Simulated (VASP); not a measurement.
Set up this calculation in VASP 6.6.1, as the native input.

```
Task                               : single point
Functional                         : PBEsol-based global hybrid with 25 % exact exchange
Potentials or basis                : VASP PAW PBE potentials, release 64 (Gd, O)
Cutoff                             : 520 eV
k mesh                             : 5 × 5 × 5
Occupations                        : fermi-dirac, width 0.05 eV
Spin                               : collinear spin, ferromagnetic start
Starting moments                   : [7.0, 0.0] μB
Dipole correction                  : no
Grid for exact exchange (PRECFOCK) : Normal
Share of exact exchange            : 0.25
Further INCAR settings             : ALGO = Normal; EDIFF = 1e-06; NBANDS = 23
```

GdO:

```
Gd O
1.0
     3.11330    0.00000    0.00000
    -1.55665    2.69620    0.00000
     0.00000    0.00000    3.03843
Gd O
1 1
Direct
  0.00000 0.00000 0.00000
  0.66667 0.33333 0.50000
```

The input as run:

POSCAR

```
GdO
1.0
    3.1132995800      0.0000000000      0.0000000000
   -1.5566497900      2.6961965200      0.0000000000
    0.0000000000      0.0000000000      3.0384261400
Gd O
1 1
Direct
    0.0000000000      0.0000000000      0.0000000000
    0.6666666667      0.3333333333      0.5000000000
```

INCAR.step1

```
SYSTEM = GdO
PREC = Accurate ; ENCUT = 520
EDIFF = 1E-5 ; ISMEAR = -1
SIGMA = 0.05 ; LREAL = .False.
LASPH = .True. ; NELM = 150
ALGO = Normal ; ISIF = 2
LWAVE = .True. ; LCHARG = .False.
ISPIN = 2 ; MAGMOM = 7 0
LORBIT = 11 ; LMAXMIX = 6
GGA = PE ; NBANDS = 23
```

INCAR.step2

```
SYSTEM = GdO
PREC = Accurate ; ENCUT = 520
EDIFF = 1E-6 ; ISMEAR = -1
SIGMA = 0.05 ; LREAL = .False.
LASPH = .True. ; NELM = 150
ALGO = Normal ; ISIF = 2
LWAVE = .False. ; LCHARG = .False.
ISPIN = 2 ; MAGMOM = 7 0
LORBIT = 11 ; LMAXMIX = 6
GGA = PS ; LHFCALC = .True.
AEXX = 0.25 ; PRECFOCK = Normal
ISTART = 1 ; NBANDS = 23
```

KPOINTS

```
Automatic mesh
0
Gamma
  5 5 5
  0 0 0
```

Potentials or basis: VASP PAW PBE potentials, release 64 (Gd, O).

Command:

```console
$ cat potpaw_PBE.64/Gd/POTCAR potpaw_PBE.64/O/POTCAR > POTCAR
$ cp INCAR.step1 INCAR
$ mpirun -np 1 vasp_std > vasp.out
$ cp INCAR.step2 INCAR
$ mpirun -np 1 vasp_std > vasp.out
```

It gave:

```yaml
Pressure: 24.0 GPa
Net_moment: 7.01 μB per cell
Site_moments: Gd +6.86; O -0.04 μB
Valence_electrons_inside_the_program's_atomic_spheres: Gd 15.45; O 5.08
```

Caveat: the k points lie up to 0.47 Å⁻¹ apart; the PAW data sets were made with another functional, which shifts forces and pressure a little; a cell with one magnetic atom can't hold antiferromagnetic order, which such compounds often take.

It took 59 min on 1 thread of AMD EPYC 7R13 Processor (Zen 3), with other jobs on the host, peak memory 0.15 GiB.
